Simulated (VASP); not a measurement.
A run of VASP 6.6.1 is set up as follows.

The input INCAR:

```
PREC = Accurate
ENCUT = 520
EDIFF = 1E-6
ISMEAR = -1
SIGMA = 0.01
LREAL = F
LASPH = T
NELM = 200
ALGO = Normal
ISIF = 2
LWAVE = F
LCHARG = T
ISPIN = 2
MAGMOM = 0.06 0.01 0.04 0.02 0.01 0.01 0.05 0.01 0.04 0.01 0 0 0.01 0 0 0 0.01 0 0 0 0.01 0 0.01 0 0.06
LORBIT = 11
NUPDOWN = 1.0
LMAXMIX = 4
GGA = PE
LELF = T
LVHAR = T
NBANDS = 116
GGA_COMPAT = F
```

KPOINTS

```
Automatic mesh
0
Gamma
  1 1 1
```

File POSCAR:

```
Hf8CuO16
1.0
    0.0000000000      5.0697034800      5.1017273300
    5.2943205200      0.0000000000      5.1017273300
    5.2943205200      5.0697034800      0.0000000000
Hf O Cu
8 16 1
Direct
    0.2487785905      0.0306410860      0.0189832235
    0.7453235074      0.4999739359      0.5377548868
    0.3284239530      0.4779748868      0.9782374772
    0.7989091266      0.9804464549      0.4729587500
    0.2602729144      0.0427340673      0.4874414272
    0.7189857030      0.5633909465     -0.0206971317
    0.2819272622      0.5025635075      0.4641826464
    0.7906554511      1.0240771681      0.9300804922
   -0.0037316485      0.3114970187      0.0777215774
    0.5275211679      0.7913437116      0.5854883054
    0.4053796833      0.4098502831      0.7103692007
    0.9121206204      0.9464473482      0.1736977163
    0.1147242416      0.4158148924      0.3343093180
    0.6176816855      0.9150589912      0.8396353015
    0.3634889867      0.6671597838      0.0879926451
    0.8736822754      0.1568014529      0.5779477911
    0.1708871809      0.8706524108      0.3828623651
    0.6801241331      0.3618533495      0.8909701196
    0.4262799114      0.1144551811      0.1271601489
    0.9218984617      0.6212684876      0.6257287380
    0.1671727889      0.1560330379      0.7353963688
    0.6149493322      0.5770739977      0.2998305989
    0.0993672415      0.7785865789      0.8334788349
    0.5196418164      0.2250057812      0.3815124657
    0.9236915974      0.6100963716      0.1349397449
```

Potentials or basis: VASP PAW PBE potentials, release 64 (Hf_pv, O, Cu).

Run with:

```bash
$ cat potpaw_PBE.64/Hf_pv/POTCAR potpaw_PBE.64/O/POTCAR potpaw_PBE.64/Cu/POTCAR > POTCAR
$ mpirun -np 1 vasp_gam > vasp.out
```

Q: Estimate the largest force.

A: 0.168 eV/Å.

Q: Predict the pressure.

A: 4.0 GPa.

Forces in eV/Å, atoms in the order of the input:
```
Hf   0.055 -0.006 -0.046
Hf   0.022 -0.012 -0.099
Hf  -0.047  0.019  0.009
Hf  -0.050  0.031 -0.010
Hf   0.039  0.021  0.028
Hf   0.021 -0.035 -0.011
Hf  -0.069  0.015  0.027
Hf  -0.018 -0.025  0.073
O   -0.060 -0.025  0.072
O   -0.078 -0.058 -0.020
O    0.042 -0.036  0.037
O    0.075 -0.049  0.089
O   -0.023  0.081 -0.019
O   -0.031  0.060 -0.039
O   -0.065  0.051 -0.012
O    0.043  0.039 -0.045
O   -0.015 -0.054  0.014
O    0.009 -0.082 -0.005
O    0.017 -0.052  0.008
O    0.014 -0.033  0.025
O   -0.073  0.058 -0.041
O   -0.038  0.023 -0.061
O    0.039  0.031 -0.020
O    0.058  0.059 -0.058
Cu   0.131 -0.019  0.104
```

Caveat: the k points lie up to 1.06 Å⁻¹ apart, too coarse for converged energies, forces and pressures; the total moment is fixed, so each spin has its own Fermi level and the state may be an excited one.

Time and hardware: the PBE single point behind this (25 atoms in its input) took 4.8 min on one MPI rank of Intel Xeon (Emerald Rapids). The host was shared with other jobs.
